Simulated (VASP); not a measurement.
Write the native input for VASP 6.6.1 that does the following.

| Quantity | Value |
| --- | --- |
| Task | single point |
| Functional | r2SCAN |
| Potentials or basis | VASP PAW PBE potentials, release 64 (Zr_sv, Si, Cd) |
| Cutoff | 550 eV |
| k mesh | 5 × 5 × 4, shifted |
| Occupations | fermi-dirac, width 0.1 eV |
| Spin | no spin polarisation |
| Dipole correction | no |
| Further INCAR settings | ALGO = Normal; EDIFF = 1e-06; NBANDS = 30 |

ZrCd2Si2:

```
Zr Si Cd
1.0
    -0.05440    4.14278    0.02791
     4.05513   -0.05440    0.05549
     1.92797    2.00777   -5.34676
Zr Si Cd
1 2 2
Direct
  0.02530 0.02345 0.00530
  0.39571 0.41048 0.22882
  0.62465 0.54585 0.77900
  0.75370 0.24096 0.47552
  0.14546 0.82733 0.47530
```

One way to write it, as run:

POSCAR

```
ZrCd2Si2
1.0
   -0.0543973900      4.1427759200      0.0279117600
    4.0551333300     -0.0543973900      0.0554879600
    1.9279692200      2.0077715300     -5.3467616000
Zr Si Cd
1 2 2
Direct
    0.0252980000      0.0234540000      0.0053000000
    0.3957060000      0.4104770000      0.2288170000
    0.6246500000      0.5458450000      0.7789970000
    0.7536980000      0.2409600000      0.4755160000
    0.1454570000      0.8273260000      0.4753040000
```

INCAR.step1

```
SYSTEM = ZrCd2Si2
PREC     = Accurate       ! precision mode
ENCUT    = 550            ! plane-wave cutoff, eV
ISMEAR   = -1             ! smearing method
SIGMA    = 0.1            ! smearing width, eV
LREAL    = .FALSE.        ! projectors in reciprocal space
LASPH    = .TRUE.         ! aspherical terms in the spheres
NELM     = 120            ! most SCF steps
NBANDS   = 30             ! bands
GGA      = PE             ! functional
ALGO     = Normal         ! electronic algorithm
EDIFF    = 1E-5           ! SCF threshold, eV
LWAVE    = .TRUE.         ! write WAVECAR
LCHARG   = .FALSE.        ! write CHGCAR
GGA_COMPAT= .FALSE.
```

INCAR.step2

```
SYSTEM = ZrCd2Si2
PREC     = Accurate       ! precision mode
ENCUT    = 550            ! plane-wave cutoff, eV
EDIFF    = 1E-6           ! SCF threshold, eV
ISMEAR   = -1             ! smearing method
SIGMA    = 0.1            ! smearing width, eV
LREAL    = .FALSE.        ! projectors in reciprocal space
LASPH    = .TRUE.         ! aspherical terms in the spheres
NELM     = 120            ! most SCF steps
ALGO     = Normal         ! electronic algorithm
ISIF     = 2              ! what is computed and relaxed
LWAVE    = .FALSE.        ! write WAVECAR
LCHARG   = .TRUE.         ! write CHGCAR
METAGGA  = R2SCAN         ! meta-GGA
LMIXTAU  = .TRUE.       
LELF     = .TRUE.         ! ELF
LVHAR    = .TRUE.       
NBANDS   = 30             ! bands
ISTART   = 1            
GGA_COMPAT= .FALSE.
```

KPOINTS

```
Automatic mesh
0
Gamma
  5 5 4
  0.5 0 0
```

Potentials or basis: VASP PAW PBE potentials, release 64 (Zr_sv, Si, Cd).

Command:

```sh
$ cat potpaw_PBE.64/Zr_sv/POTCAR potpaw_PBE.64/Si/POTCAR potpaw_PBE.64/Cd/POTCAR > POTCAR
$ cp INCAR.step1 INCAR
$ mpirun -np 1 vasp_std > vasp.out
$ cp INCAR.step2 INCAR
$ mpirun -np 1 vasp_std > vasp.out
```

Results of the run:

```yaml
Pressure: 18.4 GPa
Largest_force: 5.405 eV/Å
Band_gap_on_the_k_mesh: zero (bands 22 and 23 overlap by 0.76 eV)
```

Caveat: the cell stands under pressure; the PAW data sets were made with another functional, which shifts forces and pressure a little.

Run time: 11 min on 1 thread of Intel Xeon 8259CL, on a shared host, peak memory 0.32 GiB.
